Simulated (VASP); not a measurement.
# AlCo (rocksalt type) (Fm-3m) in VASP: further runs

AlCo (rocksalt type) is run at these levels: PBE; tasks: relaxation of cell and atoms.

Everything below comes from runs of VASP 6.6.1. Logs are shortened: lines on timing, memory, paths and dates and some standing lists are left out, and cuts for length are marked.

## Step 1: The cell of the first run

It takes space group Fm-3m (No. 225, cubic). The conventional cell has a = 4.792 Å, b = 4.792 Å, c = 4.792 Å, α = 90.00°, β = 90.00°, γ = 90.00°. Within 3.2 Å of Co (site symmetry m-3m) lie 6 Al at 2.40 Å. Al (site symmetry m-3m) has 6 Co at 2.40 Å within 3.2 Å.

## Step 2: Relaxation of cell and atoms, PBE, target pressure 0.03 GPa, at which the enthalpy is minimised

Input file INCAR:

```
SYSTEM = AlCo
PREC = Accurate
ENCUT = 600
EDIFF = 1E-6
ISMEAR = -1
SIGMA = 0.1
LREAL = .FALSE.
LASPH = .TRUE.
NELM = 100
ALGO = Normal
ISIF = 3
LWAVE = .FALSE.
LCHARG = .FALSE.
GGA = PE
IBRION = 2
NSW = 60
EDIFFG = -0.005
PSTRESS = 0.3
```

Input file KPOINTS:

```
regular mesh
0
G
  14 14 14
  0 0 0
```

Input file POSCAR:

```
AlCo
1.0
    0.0000000000      2.3959821988      2.3959821988
    2.3959821988      0.0000000000      2.3959821988
    2.3959821988      2.3959821988      0.0000000000
Co Al
1 1
Direct
    0.0000000000      0.0000000000      0.0000000000
    0.5000000000      0.5000000000      0.5000000000
```

Potentials or basis: VASP PAW PBE potentials, release 64 (Co, Al).

The run is started by

```
$ cat potpaw_PBE.64/Co/POTCAR potpaw_PBE.64/Al/POTCAR > POTCAR
$ mpirun -np 1 vasp_std > vasp.out
```

OUTCAR:

```text
SYSTEM = AlCo
   PREC = Accurate
   ENCUT = 600
   EDIFF = 1E-6
   ISMEAR = -1
   LREAL = .FALSE.
   LASPH = .TRUE.
   NELM = 100
   ISIF = 3
   GGA = PE
   IBRION = 2
   NSW = 60
   EDIFFG = -0.005
   PSTRESS = 0.3

 ion  position               nearest neighbor table
   1  0.000  0.000  0.000-   2 2.40   2 2.40   2 2.40   2 2.40   2 2.40   2 2.40
   2  0.500  0.500  0.500-   1 2.40   1 2.40   1 2.40   1 2.40   1 2.40   1 2.40

  LATTYP: Found a face centered cubic cell.
 ALAT       =     4.7919643976

  Lattice vectors:

 A1 = (   0.0000000000,   2.3959821988,   2.3959821988)
 A2 = (   2.3959821988,   0.0000000000,   2.3959821988)
 A3 = (   2.3959821988,   2.3959821988,   0.0000000000)

Analysis of symmetry for initial positions (statically):
=====================================================================
 Subroutine PRICEL returns:
 Original cell was already a primitive cell.

 Routine SETGRP: Setting up the symmetry group for a
 face centered cubic supercell.

 Subroutine GETGRP returns: Found 48 space group operations
 (whereof 48 operations were pure point group operations)
 out of a pool of 48 trial point group operations.

The static configuration has the point symmetry O_h .

Analysis of symmetry for dynamics (positions and initial velocities):
=====================================================================
 Subroutine PRICEL returns:
 Original cell was already a primitive cell.

 Routine SETGRP: Setting up the symmetry group for a
 face centered cubic supercell.

 Subroutine GETGRP returns: Found 48 space group operations
 (whereof 48 operations were pure point group operations)
 out of a pool of 48 trial point group operations.

The dynamic configuration has the point symmetry O_h .

 Subroutine INISYM returns: Found 48 space group operations
 (whereof 48 operations are pure point group operations),
 and found     1 'primitive' translations

----------------------------------------------------------------------------------------

                                     Primitive cell

  volume of cell :      27.5094

  direct lattice vectors                    reciprocal lattice vectors
     0.000000000  2.395982199  2.395982199    -0.208682686  0.208682686  0.208682686
     2.395982199  0.000000000  2.395982199     0.208682686 -0.208682686  0.208682686
     2.395982199  2.395982199  0.000000000     0.208682686  0.208682686 -0.208682686

  length of vectors
     3.388430521  3.388430521  3.388430521     0.361449014  0.361449014  0.361449014

  position of ions in fractional coordinates (direct lattice)
     0.000000000  0.000000000  0.000000000
     0.500000000  0.500000000  0.500000000

  ion indices of the primitive-cell ions
   primitive index   ion index
                 1           1
                 2           2

----------------------------------------------------------------------------------------

 KPOINTS: regular mesh

Automatic generation of k-mesh.
 Grid dimensions read from file:
 generate k-points for:   14   14   14

 Generating k-lattice:

  Cartesian coordinates                     Fractional coordinates (reciprocal lattice)
    -0.014905906  0.014905906  0.014905906     0.071428571  0.000000000  0.000000000
     0.014905906 -0.014905906  0.014905906     0.000000000  0.071428571  0.000000000
     0.014905906  0.014905906 -0.014905906     0.000000000  0.000000000  0.071428571

  Length of vectors
     0.025817787  0.025817787  0.025817787

  Shift w.r.t. Gamma in fractional coordinates (k-lattice)
     0.000000000  0.000000000  0.000000000

 Subroutine IBZKPT returns following result:
 ===========================================

 Found    104 irreducible k-points:

 Following reciprocal coordinates:
            Coordinates               Weight
  0.000000  0.000000  0.000000      1.000000
  0.071429  0.000000  0.000000      8.000000
  0.142857  0.000000  0.000000      8.000000
  0.214286  0.000000  0.000000      8.000000
  0.285714  0.000000  0.000000      8.000000
  0.357143  0.000000  0.000000      8.000000
[... 16 lines left out ...]
  0.214286  0.142857  0.000000     24.000000
  0.285714  0.142857  0.000000     24.000000
 [... further k-points ...]
   k-points           NKPTS =    104   k-points in BZ     NKDIM =    104   number of bands    NBANDS=     10
   number of dos      NEDOS =    301   number of ions     NIONS =      2
   total plane-waves  NPLWV =  21952
   dimension x,y,z NGX =    28 NGY =   28 NGZ =   28
   dimension x,y,z NGXF=    56 NGYF=   56 NGZF=   56
   ions per type =               1   1
   NGX,Y,Z   is equivalent  to a cutoff of  13.74, 13.74, 13.74 a.u.
   NGXF,Y,Z  is equivalent  to a cutoff of  27.48, 27.48, 27.48 a.u.
 SYSTEM =  AlCo
   PREC   = accura    normal or accurate (medium, high low for compatibility)
   ISTART =      0    job   : 0-new  1-cont  2-samecut
   ICHARG =      2    charge: 1-file 2-atom 10-const
   ISPIN  =      1    spin polarized calculation?
   LNONCOLLINEAR =      F non collinear calculations
   LSORBIT =      F    spin-orbit coupling
   LASPH  =      T    aspherical Exc in radial PAW
   ENCUT  =  600.0 eV  44.10 Ry    6.64 a.u.   6.77  6.77  6.77*2*pi/ulx,y,z
   NELM   =    100;   NELMIN=  2; NELMDL= -5     # of ELM steps
   EDIFF  = 0.1E-05   stopping-criterion for ELM
   LREAL  =      F    real-space projection
   EDIFFG = -.5E-02   stopping-criterion for IOM
   NSW    =     60    number of steps for IOM
   IBRION =      2    ionic relax: 0-MD 1-quasi-New 2-CG
   NFREE  =      1    steps in history (QN), initial steepest desc. (CG)
   ISIF   =      3    stress and relaxation
   ISYM   =      2    0-nonsym 1-usesym 2-fastsym
   POTIM  = 0.5000    time-step for ionic-motion
   TEBEG  =    0.0;   TEEND  =   0.0 temperature during run
   PSTRESS=    0.3 pullay stress
   NELECT =      12.0000    total number of electrons
   NUPDOWN=      -1.0000    fix difference up-down
   EMIN   =  10.00;   EMAX   =-10.00  energy-range for DOS
   EFERMI =   0.00;   METHOD = LEGACY
   ISMEAR =    -1;   SIGMA  =   0.10  broadening in eV -4-tet -1-fermi 0-gaus
   EFERMI_NEDOS =   21; number of points for ismear=-14 and -15
   IALGO  =     38    algorithm
   IMIX   =      4    mixing-type and parameters
     AMIX     =   0.40;   BMIX     =  1.00
     AMIX_MAG =   1.60;   BMIX_MAG =  1.00
  volume/ion in A,a.u.               =      13.75        92.82
  Fermi-wavevector in a.u.,A,eV,Ry     =   1.241581  2.346248 20.973693  1.541523
  Thomas-Fermi vector in A             =   2.375972
   LORBIT       =      0    0 simple, 1 ext, 2 COOP (PROOUT), +10 PAW based schemes
   GGA     = PE    functional components
   LHFCALC =     F    Hartree Fock is set to
   AEXX    =    0.0000 exact exchange contribution
   IVDW    =     0    specifies the selected vdW correction
   LEPSILON=     F    determine dielectric tensor
   LRPA    =     F    only Hartree local field effects (RPA)
 conjugate gradient relaxation of ions
 non-spin polarized calculation
  energy-cutoff  :      600.00
  volume of cell :       27.51
 maximum number of plane-waves:       941
   NGX = 13   NGY = 13   NGZ = 13

--------------------------------------- Ionic step        1  -------------------------------------------

 number of electron      12.0000004 magnetization

 Free energy of the ion-electron system (eV)
  ---------------------------------------------------
  ext. energy  EPLUGINS =         0.00000000
  ---------------------------------------------------
  free energy    TOTEN  =       -10.35871225 eV

  energy without entropy =      -10.29877701  energy(sigma->0) =      -10.32874463

------------------------ aborting loop because EDIFF is reached ----------------------------------------

  FORCE on cell =-STRESS in cart. coord.  units (eV):
  Direction    XX          YY          ZZ          XY          YZ          ZX
  --------------------------------------------------------------------------------------
  -------------------------------------------------------------------------------------
  Total       -0.0093622     -0.0093622     -0.0093622     -0.0000000      0.0000000     -0.0000000
  in kB       -0.5452643     -0.5452643     -0.5452643     -0.0000000      0.0000000     -0.0000000
  external PRESSURE =      -0.8452643 kB  Pullay stress =       0.3000000 kB
[... 99 lines left out ...]
  enthalpy is  TOTEN    =       -10.3535664733 eV   P V=        0.0051478099

--------------------------------------- Ionic step        4  -------------------------------------------

 number of electron      12.0000004 magnetization

 Free energy of the ion-electron system (eV)
  ---------------------------------------------------
  ext. energy  EPLUGINS =         0.00000000
  ---------------------------------------------------
  free energy    TOTEN  =       -10.35871421 eV

  energy without entropy =      -10.29882996  energy(sigma->0) =      -10.32877209

 E-fermi :   8.2770     XC(G=0): -11.3694

 val. band max:        8.2692759613   @ k =  -0.3571   0.2857   0.1429
 cond. band min:       8.2798590183   @ k =  -0.2857   0.4286   0.2143
 fundamental gap:      0.0105830570
 Fermi energy:         8.2769822765

 k-point     1 :       0.0000    0.0000    0.0000
  band No.  band energies     occupation
      1      -1.4615      2.00000
      2       6.8680      2.00000
      3       6.8680      2.00000
      4       6.8680      2.00000
      5       7.0091      1.99999
      6       7.0091      1.99999
      7      15.5474      0.00000
      8      15.5474      0.00000
      9      15.5474      0.00000
     10      19.4462      0.00000
[... 287 lines left out ...]
 k-point    24 :       0.2857    0.1429    0.0000
  band No.  band energies     occupation
      1       0.0048      2.00000
      2       6.2394      2.00000
      3       6.4381      2.00000
      4       6.8381      2.00000
      5       7.2187      1.99995
      6       7.3781      1.99975
      7      11.3583      0.00000
      8      13.4252      0.00000
      9      15.7255      0.00000
     10      16.0006      0.00000

 [... further k-points ...]

------------------------ aborting loop because EDIFF is reached ----------------------------------------

  FORCE on cell =-STRESS in cart. coord.  units (eV):
  Direction    XX          YY          ZZ          XY          YZ          ZX
  --------------------------------------------------------------------------------------
  -------------------------------------------------------------------------------------
  Total        0.0081170      0.0081170      0.0081170     -0.0000000      0.0000000      0.0000000
  in kB        0.4728932      0.4728932      0.4728932     -0.0000000      0.0000000      0.0000000
  external PRESSURE =       0.1728932 kB  Pullay stress =       0.3000000 kB
[... 17 lines left out ...]
  FREE ENERGIE OF THE ION-ELECTRON SYSTEM (eV)
  ---------------------------------------------------
  free  energy   TOTEN  =       -10.3587142114 eV

  energy  without entropy=      -10.2988299589  energy(sigma->0) =      -10.32877209

  enthalpy is  TOTEN    =       -10.3535648438 eV   P V=        0.0051493676

 reached required accuracy - stopping structural energy minimisation
```

It took 42 s on 1 thread of AMD EPYC 9R45 (Zen 5), shared host; peak memory 0.16 GiB.

Results:

```
Free energy                                                : -10.3587 eV
Relaxed volume                                             : 13.75 Å³/atom
Relaxed cell                                               : a = 3.388 Å, b = 3.388 Å, c = 3.388 Å, α = 60.00°, β = 60.00°, γ = 60.00°
Space group after relaxing (to 0.1 Å)                      : Fm-3m (No. 225)
Energy change on relaxing (the run minimises the enthalpy) : -0.0 meV/atom
Ionic steps                                                : 4
Pressure after relaxing                                    : 0.0 GPa
Band gap on the k mesh                                     : zero (bands 6 and 7 overlap by 0.19 eV)
```

Final structure:
```xyz
2
Lattice="0.0000 2.3957 2.3957 2.3957 0.0000 2.3957 2.3957 2.3957 0.0000" Properties=species:S:1:pos:R:3 pbc="T T T"
Co    0.0000    0.0000    0.0000
Al    2.3957    2.3957    2.3957
```

Levels at points of the mesh, in eV from the Fermi level:
```csv
k point,band 3,band 4,band 5,band 6,band 7,band 8,band 9,band 10
"(0.00, 0.00, 0.00)",-1.41,-1.41,-1.27,-1.27,7.27,7.27,7.27,11.17
"(0.50, 0.00, 0.00)",-1.91,-1.91,-0.54,-0.54,0.16,7.22,7.22,8.71
"(0.50, 0.50, 0.00)",-2.43,-0.88,-0.34,-0.34,0.67,2.07,2.07,6.62
```

Caveat: the cell is relaxed towards a set pressure, so the run minimises the enthalpy, not the energy; the run has no spin polarisation.

## Step 3: Relaxation of cell and atoms, PBE, target pressure 0.03 GPa, at which the enthalpy is minimised

Input file INCAR:

```
  PREC = Accurate
  ENCUT = 600
  EDIFF = 1E-6
  ISMEAR = -1
  SIGMA = 0.1
  LREAL = F
  LASPH = T
  NELM = 60
  ALGO = Normal
  ISIF = 3
  LWAVE = F
  LCHARG = F
  GGA = PE
  IBRION = 2
  NSW = 32
  EDIFFG = -0.005
  PSTRESS = 0.3
```

Input file KPOINTS:

```
regular mesh
0
Gamma
  14 14 14
```

POSCAR is that of step 2.

Potentials or basis: VASP PAW PBE potentials, release 64 (Co, Al).

The run is started by

```
$ cat potpaw_PBE.64/Co/POTCAR potpaw_PBE.64/Al/POTCAR > POTCAR
$ mpirun -np 1 vasp_std > vasp.out
```

Run time: 44 s. Hardware: 1 thread of AMD EPYC 9R45 (Zen 5), shared host; peak memory 0.16 GiB.

The run converged. Its results:

```yaml
Free_energy: -10.3587 eV
Relaxed_volume: 13.75 Å³/atom
Relaxed_cell: a = 3.388 Å, b = 3.388 Å, c = 3.388 Å, α = 60.00°, β = 60.00°, γ = 60.00°
Space_group_after_relaxing_to_0.1_Å: Fm-3m (No. 225)
Energy_change_on_relaxing_the_run_minimises_the_enthalpy: -0.0 meV/atom
Ionic_steps: 4
Pressure_after_relaxing: 0.0 GPa
Band_gap_on_the_k_mesh: zero (bands 6 and 7 overlap by 0.19 eV)
```

Final structure:
```
Co Al
1.0
     0.00000    2.39573    2.39573
     2.39573    0.00000    2.39573
     2.39573    2.39573    0.00000
Co Al
1 1
Direct
  0.00000 0.00000 0.00000
  0.50000 0.50000 0.50000
```

Levels at points of the mesh, in eV from the Fermi level:
```csv
k point,band 3,band 4,band 5,band 6,band 7,band 8,band 9,band 10
"(0.00, 0.00, 0.00)",-1.41,-1.41,-1.27,-1.27,7.27,7.27,7.27,11.17
"(0.50, 0.00, 0.00)",-1.91,-1.91,-0.54,-0.54,0.16,7.22,7.22,8.71
"(0.50, 0.50, 0.00)",-2.43,-0.88,-0.34,-0.34,0.67,2.07,2.07,6.62
```

Caveat: the cell is relaxed towards a set pressure, so the run minimises the enthalpy, not the energy; the run has no spin polarisation. Spin polarisation is off, so any magnetic state and its effect on volume and gap are missing.

## Step 4: Relaxation of cell and atoms, PBE

This run uses another cell than the first one, of 14.06 Å³/atom.

Input file INCAR:

```
PREC = Accurate ; ENCUT = 600
EDIFF = 1E-6 ; ISMEAR = -1
SIGMA = 0.1 ; LREAL = False
LASPH = True ; NELM = 100
ALGO = Normal ; ISIF = 3
LWAVE = False ; LCHARG = False
GGA = PE ; IBRION = 2
NSW = 60 ; EDIFFG = -0.005
```

Input file KPOINTS:

```
Automatic mesh
0
Gamma
  14 14 14
```

Input file POSCAR:

```
AlCo
1.0
    0.0000000000      2.4137972614      2.4137972614
    2.4137972614      0.0000000000      2.4137972614
    2.4137972614      2.4137972614      0.0000000000
Co Al
1 1
Direct
    0.0000000000      0.0000000000      0.0000000000
    0.5000000000      0.5000000000      0.5000000000
```

The run is started by

```
$ cat potpaw_PBE.64/Co/POTCAR potpaw_PBE.64/Al/POTCAR > POTCAR
$ mpirun -np 1 vasp_std > vasp.out
```

Run time: 46 s. Hardware: 1 thread of AMD EPYC 9R45 (Zen 5), shared host; peak memory 0.16 GiB.

It converged, with:

```yaml
Free_energy: -10.3589 eV
Relaxed_volume: 13.75 Å³/atom
Relaxed_cell: a = 3.388 Å, b = 3.388 Å, c = 3.388 Å, α = 60.00°, β = 60.00°, γ = 60.00°
Space_group_after_relaxing_to_0.1_Å: Fm-3m (No. 225)
Energy_gained_by_relaxing: 2.6 meV/atom
Ionic_steps: 3
Pressure_after_relaxing: 0.0 GPa
Band_gap_on_the_k_mesh: zero (bands 6 and 7 overlap by 0.19 eV)
```

The path:
```tsv
step	energy change (eV)	largest force (eV/Å)	pressure (GPa)	volume (Å³)
1	0.0000	0.0000	-2.59	28.13
2	-0.0041	0.0000	1.34	27.21
3	-0.0052	0.0000	-0.03	27.50
```

Final structure:
```xyz
2
Lattice="0.0000 2.3956 2.3956 2.3956 0.0000 2.3956 2.3956 2.3956 0.0000" Properties=species:S:1:pos:R:3 pbc="T T T"
Co    0.0000    0.0000    0.0000
Al    2.3956    2.3956    2.3956
```

Levels at points of the mesh, in eV from the Fermi level:
| k point | band 4 | band 5 | band 6 | band 7 | band 8 | band 9 |
| --- | --- | --- | --- | --- | --- | --- |
| (0.00, 0.00, 0.00) | -1.41 | -1.27 | -1.27 | 7.27 | 7.27 | 7.27 |
| (0.50, 0.00, 0.00) | -1.91 | -0.54 | -0.54 | 0.16 | 7.22 | 7.22 |
| (0.50, 0.50, 0.00) | -0.88 | -0.34 | -0.34 | 0.67 | 2.07 | 2.07 |

Caveat: the run has no spin polarisation. Spin polarisation is off, so any magnetic state and its effect on volume and gap are missing.
